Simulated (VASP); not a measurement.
SiC:

```
Si C
1.0
     3.07600    0.00000    0.00000
    -1.53800    2.66389    0.00000
     0.00000    0.00000    5.04800
Si C
2 2
Direct
  0.33333 0.66667 0.00000
  0.66667 0.33333 0.50000
  0.33333 0.66667 0.38500
  0.66667 0.33333 0.88500
```

- Program: VASP 6.6.1
- Task: relaxation of cell and atoms
- Functional: LDA
- Potentials or basis: VASP PAW LDA potentials, release 64 (Si, C)
- Cutoff: 600 eV
- k mesh: 6 × 6 × 4
- Occupations: gaussian, width 0.01 eV
- Spin: no spin polarisation

At the start: pressure -3.7 GPa; volume 10.34 Å³/atom.

Question: Where does the relaxation end?

Answer: Over 7 steps the energy falls by 11.0 meV/atom and the volume is 10.16 Å³/atom (-1.7 %); space group P6_3mc (No. 186, to 0.1 Å) before and after.

The path:
| step | energy change (eV) | largest force (eV/Å) | pressure (GPa) | volume (Å³) |
| --- | --- | --- | --- | --- |
| 1 | 0.0000 | 0.7268 | -3.74 | 41.36 |
| 2 | -0.0068 | 0.6653 | 4.26 | 39.93 |
| 3 | -0.0413 | 0.0781 | 0.19 | 40.58 |
| 4 | -0.0413 | 0.0626 | 0.28 | 40.57 |
| 5 | -0.0438 | 0.0129 | 0.16 | 40.59 |
| 6 | -0.0439 | 0.0025 | 0.18 | 40.59 |
| 7 | -0.0439 | 0.0020 | -0.15 | 40.65 |

Final structure:
```
Si C
1.0
     3.05851    0.00000    0.00000
    -1.52925    2.64874    0.00000
     0.00000    0.00000    5.01757
Si C
2 2
Direct
  0.33333 0.66667 0.00452
  0.66667 0.33333 0.50452
  0.33333 0.66667 0.38048
  0.66667 0.33333 0.88048
```

Time and hardware: the LDA cell relaxation behind this (4 atoms in its input) needed 78 s of wall time on one MPI rank of Intel Xeon 8259CL. Launch command: `mpirun -np 1 vasp_std > vasp.out`. The host was shared, so the time is rough.
